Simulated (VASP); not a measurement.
## Al: relaxation of cell and atoms with LDA

Al:

```
Al
1.0
     0.00000    2.02500    2.02500
     2.02500    0.00000    2.02500
     2.02500    2.02500    0.00000
Al
1
Direct
  0.00000 0.00000 0.00000
```

- Program: VASP 6.6.1
- Task: relaxation of cell and atoms
- Functional: LDA
- Potentials or basis: VASP PAW LDA potentials, release 64 (Al)
- Cutoff: 500 eV
- k mesh: 23 × 23 × 23
- Occupations: methfessel-paxton, width 0.1 eV
- Spin: no spin polarisation
- Dipole correction: no
- Further INCAR settings: ALGO = Normal; EDIFF = 1e-07; IBRION = 2; EDIFFG = -0.005; NSW = 60; ISIF = 3

```
Relaxed volume                        : 15.81 Å³/atom
Relaxed cell                          : a = 2.817 Å, b = 2.817 Å, c = 2.817 Å, α = 60.00°, β = 60.00°, γ = 60.00°
Space group after relaxing (to 0.1 Å) : Fm-3m (No. 225)
Energy gained by relaxing             : 9.7 meV/atom
Ionic steps                           : 3
Pressure after relaxing               : 0.0 GPa
Band gap on the k mesh                : zero (an odd number of electrons rules out a gap without spin polarisation)
```

Step by step:
| step | energy change (eV) | largest force (eV/Å) | pressure (GPa) | volume (Å³) |
| --- | --- | --- | --- | --- |
| 1 | 0.0000 | 0.0000 | -3.70 | 16.61 |
| 2 | -0.0095 | 0.0000 | 0.59 | 15.70 |
| 3 | -0.0097 | 0.0000 | 0.01 | 15.81 |

Final structure:
```xyz
1
Lattice="0.0000 1.9920 1.9920 1.9920 0.0000 1.9920 1.9920 1.9920 0.0000" Properties=species:S:1:pos:R:3 pbc="T T T"
Al    0.0000    0.0000    0.0000
```

Levels at points of the mesh, in eV from the Fermi level:
| k point | band 1 | band 2 | band 3 | band 4 | band 5 |
| --- | --- | --- | --- | --- | --- |
| (0.00, 0.00, 0.00) | -11.39 | 12.81 | 12.81 | 12.81 | 14.46 |

Wall time 30 s on 1 thread of Intel(R) Xeon(R) Processor (Emerald Rapids), on a shared host, peak memory 0.15 GiB.
